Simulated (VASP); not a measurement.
# Pt (Fm-3m) in VASP: a series of runs, part 2 of 2

VASP 6.6.1. The steps go on from the part before.

## 3. Relaxation of cell and atoms, PBE

INCAR

```
PREC = Accurate
ENCUT = 500
EDIFF = 1E-7
ISMEAR = 0
SIGMA = 0.1
LREAL = F
LASPH = T
NELM = 120
ALGO = Normal
ISIF = 3
LWAVE = F
LCHARG = F
GGA = PE
IBRION = 2
NSW = 90
EDIFFG = -0.04
GGA_COMPAT = F
NELMIN = 4
```

KPOINTS

```
Automatic mesh
0
Gamma
  4 4 4
```

POSCAR

```
Pt
1.0
    0.0000000000      3.3329789300      3.3329789300
    3.3329789300      0.0000000000      3.3329789300
    3.3329789300      3.3329789300      0.0000000000
Pt
3
Direct
    0.2500000000      0.2500000000      0.2500000000
    0.7500000000      0.7500000000      0.7500000000
    0.0000000000      0.0000000000      0.0000000000
```

Potentials or basis: VASP PAW PBE potentials, release 64 (Pt).

Started as:

```bash
cat potpaw_PBE.64/Pt/POTCAR > POTCAR
mpirun -np 1 vasp_std > vasp.out
```

OUTCAR:

```text
PREC = Accurate
   ENCUT = 500
   EDIFF = 1E-7
   ISMEAR = 0
   LREAL = F
   LASPH = T
   NELM = 120
   ISIF = 3
   GGA = PE
   IBRION = 2
   NSW = 90
   EDIFFG = -0.04
   NELMIN = 4

 ion  position               nearest neighbor table
   1  0.250  0.250  0.250-   3 2.89   3 2.89   3 2.89   3 2.89   2 3.33   2 3.33   2 3.33   2 3.33
                             2 3.33   2 3.33
   2  0.750  0.750  0.750-   3 2.89   3 2.89   3 2.89   3 2.89   1 3.33   1 3.33   1 3.33   1 3.33
                             1 3.33   1 3.33
   3  0.000  0.000  0.000-   2 2.89   2 2.89   2 2.89   1 2.89   2 2.89   1 2.89   1 2.89   1 2.89

  LATTYP: Found a face centered cubic cell.
 ALAT       =     6.6659578600

  Lattice vectors:

 A1 = (   0.0000000000,   3.3329789300,   3.3329789300)
 A2 = (   3.3329789300,   0.0000000000,   3.3329789300)
 A3 = (   3.3329789300,   3.3329789300,   0.0000000000)

Analysis of symmetry for initial positions (statically):
=====================================================================
 Subroutine PRICEL returns:
 Original cell was already a primitive cell.

 Routine SETGRP: Setting up the symmetry group for a
 face centered cubic supercell.

 Subroutine GETGRP returns: Found 48 space group operations
 (whereof 48 operations were pure point group operations)
 out of a pool of 48 trial point group operations.

The static configuration has the point symmetry O_h .

Analysis of symmetry for dynamics (positions and initial velocities):
=====================================================================
 Subroutine PRICEL returns:
 Original cell was already a primitive cell.

 Routine SETGRP: Setting up the symmetry group for a
 face centered cubic supercell.

 Subroutine GETGRP returns: Found 48 space group operations
 (whereof 48 operations were pure point group operations)
 out of a pool of 48 trial point group operations.

The dynamic configuration has the point symmetry O_h .

 Subroutine INISYM returns: Found 48 space group operations
 (whereof 48 operations are pure point group operations),
 and found     1 'primitive' translations

----------------------------------------------------------------------------------------

                                     Primitive cell

  volume of cell :      74.0504

  direct lattice vectors                    reciprocal lattice vectors
     0.000000000  3.332978930  3.332978930    -0.150015950  0.150015950  0.150015950
     3.332978930  0.000000000  3.332978930     0.150015950 -0.150015950  0.150015950
     3.332978930  3.332978930  0.000000000     0.150015950  0.150015950 -0.150015950

  length of vectors
     4.713544006  4.713544006  4.713544006     0.259835247  0.259835247  0.259835247

  position of ions in fractional coordinates (direct lattice)
     0.250000000  0.250000000  0.250000000
     0.750000000  0.750000000  0.750000000
     0.000000000  0.000000000  0.000000000

  ion indices of the primitive-cell ions
   primitive index   ion index
                 1           1
                 2           2
                 3           3

----------------------------------------------------------------------------------------

 KPOINTS: Automatic mesh
[... 27 lines left out ...]
  0.500000  0.000000  0.000000      4.000000
  0.250000  0.250000  0.000000      6.000000
  0.500000  0.250000  0.000000     24.000000
 -0.250000  0.250000  0.000000     12.000000
  0.500000  0.500000  0.000000      3.000000
 -0.250000  0.500000  0.250000      6.000000
   k-points           NKPTS =      8   k-points in BZ     NKDIM =      8   number of bands    NBANDS=     19
   number of dos      NEDOS =    301   number of ions     NIONS =      3
   total plane-waves  NPLWV =  46656
   dimension x,y,z NGX =    36 NGY =   36 NGZ =   36
   dimension x,y,z NGXF=    72 NGYF=   72 NGZF=   72
   ions per type =               3
   NGX,Y,Z   is equivalent  to a cutoff of  12.70, 12.70, 12.70 a.u.
   NGXF,Y,Z  is equivalent  to a cutoff of  25.39, 25.39, 25.39 a.u.
 SYSTEM =  unknown system
   PREC   = accura    normal or accurate (medium, high low for compatibility)
   ISTART =      0    job   : 0-new  1-cont  2-samecut
   ICHARG =      2    charge: 1-file 2-atom 10-const
   ISPIN  =      1    spin polarized calculation?
   LNONCOLLINEAR =      F non collinear calculations
   LSORBIT =      F    spin-orbit coupling
   LASPH  =      T    aspherical Exc in radial PAW
   ENCUT  =  500.0 eV  36.75 Ry    6.06 a.u.   8.59  8.59  8.59*2*pi/ulx,y,z
   NELM   =    120;   NELMIN=  4; NELMDL= -5     # of ELM steps
   EDIFF  = 0.1E-06   stopping-criterion for ELM
   LREAL  =      F    real-space projection
   EDIFFG = -.4E-01   stopping-criterion for IOM
   NSW    =     90    number of steps for IOM
   IBRION =      2    ionic relax: 0-MD 1-quasi-New 2-CG
   NFREE  =      1    steps in history (QN), initial steepest desc. (CG)
   ISIF   =      3    stress and relaxation
   ISYM   =      2    0-nonsym 1-usesym 2-fastsym
   POTIM  = 0.5000    time-step for ionic-motion
   TEBEG  =    0.0;   TEEND  =   0.0 temperature during run
   PSTRESS=    0.0 pullay stress
   NELECT =      30.0000    total number of electrons
   NUPDOWN=      -1.0000    fix difference up-down
   EMIN   =  10.00;   EMAX   =-10.00  energy-range for DOS
   EFERMI =   0.00;   METHOD = LEGACY
   ISMEAR =     0;   SIGMA  =   0.10  broadening in eV -4-tet -1-fermi 0-gaus
   EFERMI_NEDOS =   21; number of points for ismear=-14 and -15
   IALGO  =     38    algorithm
   IMIX   =      4    mixing-type and parameters
     AMIX     =   0.40;   BMIX     =  1.00
     AMIX_MAG =   1.60;   BMIX_MAG =  1.00
  volume/ion in A,a.u.               =      24.68       166.57
  Fermi-wavevector in a.u.,A,eV,Ry     =   1.211358  2.289136 19.965044  1.467389
  Thomas-Fermi vector in A             =   2.346877
   LORBIT       =      0    0 simple, 1 ext, 2 COOP (PROOUT), +10 PAW based schemes
   GGA     = PE    functional components
   LHFCALC =     F    Hartree Fock is set to
   AEXX    =    0.0000 exact exchange contribution
   IVDW    =     0    specifies the selected vdW correction
   LEPSILON=     F    determine dielectric tensor
   LRPA    =     F    only Hartree local field effects (RPA)
 conjugate gradient relaxation of ions
 non-spin polarized calculation
 Gauss-broadening in eV      SIGMA  =   0.10
  energy-cutoff  :      500.00
  volume of cell :       74.05
 maximum number of plane-waves:      1893
 NGX is ok and might be reduce to    36

--------------------------------------- Ionic step        1  -------------------------------------------

 number of electron      30.0000000 magnetization

 Free energy of the ion-electron system (eV)
  ---------------------------------------------------
  ext. energy  EPLUGINS =         0.00000000
  ---------------------------------------------------
  free energy    TOTEN  =       -15.17411827 eV

  energy without entropy =      -15.11213850  energy(sigma->0) =      -15.14312838

------------------------ aborting loop because EDIFF is reached ----------------------------------------

  FORCE on cell =-STRESS in cart. coord.  units (eV):
  Direction    XX          YY          ZZ          XY          YZ          ZX
  --------------------------------------------------------------------------------------
  -------------------------------------------------------------------------------------
  Total      -10.9895040    -10.9895040    -10.9895040      0.0000000      0.0000000     -0.0000000
  in kB     -237.7721434   -237.7721434   -237.7721434      0.0000000      0.0000000     -0.0000000
  external PRESSURE =    -237.7721434 kB  Pullay stress =       0.0000000 kB
[... 24 lines left out ...]
--------------------------------------- Ionic step        2  -------------------------------------------

 number of electron      30.0000001 magnetization

 E-fermi :  13.4735     XC(G=0): -13.7791

 val. band max:       13.4069752082   @ k =   0.5000   0.0000   0.0000
 cond. band min:      13.4875129908   @ k =   0.5000   0.2500   0.0000
 fundamental gap:      0.0805377826
 Fermi energy:        13.4734778712

 k-point     1 :       0.0000    0.0000    0.0000
  band No.  band energies     occupation
      1       1.8616      2.00000
      2       4.7081      2.00000
      3       4.7081      2.00000
      4       7.1240      2.00000
      5       7.1240      2.00000
      6       7.1240      2.00000
[... 275 lines left out ...]
--------------------------------------- Ionic step        5  -------------------------------------------

 number of electron      29.9999997 magnetization

 Free energy of the ion-electron system (eV)
  ---------------------------------------------------
  ext. energy  EPLUGINS =         0.00000000
  ---------------------------------------------------
  free energy    TOTEN  =       -17.02235093 eV

  energy without entropy =      -16.98430527  energy(sigma->0) =      -17.00332810

 E-fermi :   7.8741     XC(G=0): -12.0004

 val. band max:        7.8475073977   @ k =   0.5000   0.0000   0.0000
 cond. band min:       7.9032204867   @ k =   0.5000   0.2500   0.0000
 fundamental gap:      0.0557130890
 Fermi energy:         7.8741358835

 k-point     1 :       0.0000    0.0000    0.0000
  band No.  band energies     occupation
      1      -0.5703      2.00000
      2       2.4189      2.00000
      3       2.4189      2.00000
      4       3.6897      2.00000
      5       3.6898      2.00000
      6       3.6898      2.00000
[... 195 lines left out ...]
  FREE ENERGIE OF THE ION-ELECTRON SYSTEM (eV)
  ---------------------------------------------------
  free  energy   TOTEN  =       -17.0223509303 eV

  energy  without entropy=      -16.9843052719  energy(sigma->0) =      -17.00332810

 reached required accuracy - stopping structural energy minimisation
```

OSZICAR:

```text
N       E                     dE             d eps       ncg     rms          rms(c)
DAV:   1     0.157665466868E+03    0.15767E+03   -0.14084E+04   304   0.137E+03
DAV:   2    -0.940093674561E+01   -0.16707E+03   -0.15961E+03   360   0.270E+02
DAV:   3    -0.159625219418E+02   -0.65616E+01   -0.59766E+01   344   0.466E+01
[... 57 lines left out ...]
DAV:   5    -0.170223509870E+02    0.12245E-04   -0.14475E-04   326   0.141E-01    0.107E-02
DAV:   6    -0.170223498946E+02    0.10923E-05   -0.14020E-05   307   0.300E-02    0.404E-03
DAV:   7    -0.170223506765E+02   -0.78185E-06   -0.72375E-07   316   0.737E-03    0.150E-03
DAV:   8    -0.170223509175E+02   -0.24102E-06   -0.49832E-08   167   0.184E-03    0.248E-04
DAV:   9    -0.170223509303E+02   -0.12846E-07   -0.12023E-08   152   0.806E-04
   5 F= -.17022351E+02 E0= -.17003328E+02  d E =-.184823E+01
```

CONTCAR:

```text
Pt
   1.00000000000000
     0.0000000000000000    3.0351148215276300    3.0351148215276300
     3.0351148215276300    0.0000000000000000    3.0351148215276300
     3.0351148215276300    3.0351148215276300   -0.0000000000000000
  Pt
     3
Direct
     0.2500000000000000    0.2500000000000000    0.2500000000000000
     0.7500000000000000    0.7500000000000000    0.7500000000000000
     0.0000000000000000    0.0000000000000000    0.0000000000000000

  0.00000000E+00  0.00000000E+00  0.00000000E+00
  0.00000000E+00  0.00000000E+00  0.00000000E+00
  0.00000000E+00  0.00000000E+00  0.00000000E+00
```

Run time: 46 s. Hardware: 1 thread of Intel Xeon 8481C, shared host; peak memory 0.21 GiB.

Results:

| Property | Result |
| --- | --- |
| Free energy | -17.0224 eV |
| Relaxed volume | 18.64 Å³/atom |
| Relaxed cell | a = 4.292 Å, b = 4.292 Å, c = 4.292 Å, α = 60.00°, β = 60.00°, γ = 60.00° |
| Space group after relaxing (to 0.1 Å) | Fm-3m (No. 225) |
| Pressure after relaxing | 0.0 GPa |
| Band gap on the k mesh | zero (bands 15 and 16 overlap by 0.81 eV) |

Final structure:
```cif
data_structure
_symmetry_space_group_name_H-M 'P 1'
_symmetry_Int_Tables_number 1
_cell_length_a 4.2923
_cell_length_b 4.2923
_cell_length_c 4.2923
_cell_angle_alpha 60.000
_cell_angle_beta 60.000
_cell_angle_gamma 60.000
_cell_volume 55.92
loop_
_atom_site_label
_atom_site_type_symbol
_atom_site_fract_x
_atom_site_fract_y
_atom_site_fract_z
_atom_site_occupancy
Pt1 Pt 0.25000 0.25000 0.25000 1
Pt2 Pt 0.75000 0.75000 0.75000 1
Pt3 Pt 0.00000 0.00000 0.00000 1
```

Caveat: the k points lie up to 0.45 Å⁻¹ apart in the final cell, too coarse for converged energies and pressures of a metal; the volume moved by over 15 % at a fixed basis, so the end points are rough; spin-orbit coupling is left out, which moves the levels of the heavy elements.

## 4. Single point, PBE

This run uses another cell than the first one, of 18.65 Å³/atom.

INCAR

```
PREC = Accurate ; ENCUT = 500
EDIFF = 1E-6 ; ISMEAR = 0
SIGMA = 0.1 ; LREAL = False
LASPH = True ; NELM = 120
ALGO = Normal ; ISIF = 2
LWAVE = False ; LCHARG = False
GGA = PE ; NBANDS = 22
GGA_COMPAT = False
```

KPOINTS

```
Automatic mesh
0
Gamma
  14 14 14
```

POSCAR

```
Pt
1.0
    0.0000000000      3.0354437011      3.0354437011
    3.0354437011      0.0000000000      3.0354437011
    3.0354437011      3.0354437011      0.0000000000
Pt
3
Direct
    0.2500000000      0.2500000000      0.2500000000
    0.7500000000      0.7500000000      0.7500000000
    0.0000000000      0.0000000000      0.0000000000
```

Potentials or basis: VASP PAW PBE potentials, release 64 (Pt).

Started as:

```bash
cat potpaw_PBE.64/Pt/POTCAR > POTCAR
mpirun -np 1 vasp_std > vasp.out
```

OUTCAR:

```text
PREC = Accurate
   ENCUT = 500
   EDIFF = 1E-6
   ISMEAR = 0
   LREAL = False
   LASPH = True
   NELM = 120
   ISIF = 2
   GGA = PE

 ion  position               nearest neighbor table
   1  0.250  0.250  0.250-   3 2.63   3 2.63   3 2.63   3 2.63   2 3.04   2 3.04   2 3.04   2 3.04
                             2 3.04   2 3.04
   2  0.750  0.750  0.750-   3 2.63   3 2.63   3 2.63   3 2.63   1 3.04   1 3.04   1 3.04   1 3.04
                             1 3.04   1 3.04
   3  0.000  0.000  0.000-   2 2.63   2 2.63   2 2.63   1 2.63   2 2.63   1 2.63   1 2.63   1 2.63

  LATTYP: Found a face centered cubic cell.
[... 796 lines left out ...]
  Direction    XX          YY          ZZ          XY          YZ          ZX
  --------------------------------------------------------------------------------------
  -------------------------------------------------------------------------------------
  Total       -0.1556560     -0.1556560     -0.1556560     -0.0000000     -0.0000000     -0.0000000
  in kB       -4.4584077     -4.4584077     -4.4584077     -0.0000000     -0.0000000     -0.0000000
  external PRESSURE =      -4.4584077 kB  Pullay stress =       0.0000000 kB

 VOLUME and BASIS-vectors are now :
 -----------------------------------------------------------------------------
  energy-cutoff  :      500.00
  volume of cell :       55.94
      direct lattice vectors                 reciprocal lattice vectors
     0.000000000  3.035443701  3.035443701    -0.164720565  0.164720565  0.164720565
     3.035443701  0.000000000  3.035443701     0.164720565 -0.164720565  0.164720565
     3.035443701  3.035443701  0.000000000     0.164720565  0.164720565 -0.164720565

 POSITION                                       TOTAL-FORCE (eV/Angst)
 -----------------------------------------------------------------------------------
      1.51772      1.51772      1.51772         0.000000      0.000000     -0.000000
      4.55317      4.55317      4.55317        -0.000000     -0.000000      0.000000
      0.00000      0.00000      0.00000         0.000000      0.000000      0.000000
 -----------------------------------------------------------------------------------
    total drift:                                0.000000     -0.000000      0.000000

  FREE ENERGIE OF THE ION-ELECTRON SYSTEM (eV)
  ---------------------------------------------------
  free  energy   TOTEN  =       -17.0249704597 eV

  energy  without entropy=      -16.9970837221  energy(sigma->0) =      -17.01102709
```

OSZICAR:

```text
N       E                     dE             d eps       ncg     rms          rms(c)
DAV:   1     0.164983682039E+03    0.16498E+03   -0.14585E+04  4624   0.123E+03
DAV:   2    -0.137503902967E+02   -0.17873E+03   -0.16654E+03  5090   0.271E+02
DAV:   3    -0.180528257031E+02   -0.43024E+01   -0.42303E+01  5410   0.414E+01
DAV:   4    -0.180914866965E+02   -0.38661E-01   -0.38645E-01  5218   0.410E+00
DAV:   5    -0.180920996473E+02   -0.61295E-03   -0.61293E-03  5518   0.562E-01    0.178E+01
DAV:   6    -0.171140916637E+02    0.97801E+00   -0.20112E+00  4948   0.111E+01    0.974E+00
DAV:   7    -0.170514440009E+02    0.62648E-01   -0.25291E-01  5344   0.449E+00    0.427E+00
DAV:   8    -0.170389365312E+02    0.12507E-01   -0.13075E-01  5026   0.435E+00    0.235E+00
DAV:   9    -0.170250216387E+02    0.13915E-01   -0.22841E-02  4930   0.188E+00    0.291E-01
DAV:  10    -0.170249545593E+02    0.67079E-04   -0.11004E-03  5266   0.244E-01    0.484E-02
DAV:  11    -0.170249704081E+02   -0.15849E-04   -0.35798E-05  5290   0.597E-02    0.200E-02
DAV:  12    -0.170249704597E+02   -0.51609E-07   -0.77239E-06  5344   0.269E-02
   1 F= -.17024970E+02 E0= -.17011027E+02  d E =-.278867E-01
```

stdout:

```text
POSCAR found type information on POSCAR Pt
 POSCAR found :  1 types and       3 ions
 scaLAPACK will be used
 LDA part: xc-table for (Slater+PW92), standard interpolation
 POSCAR, INCAR and KPOINTS ok, starting setup
 FFT: planning ... GRIDC
 FFT: planning ... GRID_SOFT
 FFT: planning ... GRID
 WAVECAR not read
 entering main loop
```

It took 56 s on 1 thread of Intel Xeon 8481C, shared host; peak memory 0.23 GiB.

What came out:

```
Free energy            : -17.0250 eV
Pressure               : -0.4 GPa
Band gap on the k mesh : zero (bands 15 and 16 overlap by 0.82 eV)
```

Caveat: spin-orbit coupling is left out, which moves the levels of the heavy elements.

## 5. Overview

| task | cell | k mesh | gap on the mesh (eV) | pressure (GPa) |
| --- | --- | --- | --- | --- |
| single point | a = 4.714 Å, angles 60.0°, 3 atoms | 4 × 4 × 4 | none | -23.8 |
| relaxation of cell and atoms | relaxed from a = 4.714 Å, angles 60.0°, 3 atoms | 4 × 4 × 4 | none | 0.0 |
| single point | a = 4.293 Å, angles 60.0°, 3 atoms | 14 × 14 × 14 | none | -0.4 |

Alike in all rows: level PBE; potentials or basis VASP PAW PBE potentials, release 64 (Pt); no spin polarisation; cutoff (eV) 500; smearing gaussian 0.1 eV.

Caveats: some runs use coarse meshes; spin-orbit coupling is left out, which moves the levels of the heavy elements; the volume moved by over 15 % at a fixed basis, so the end points are rough (at least some runs).

Absolute energies hang on the potentials; compare differences alone.

The gap in the log of VASP goes by the Fermi energy; the results here count the filled bands.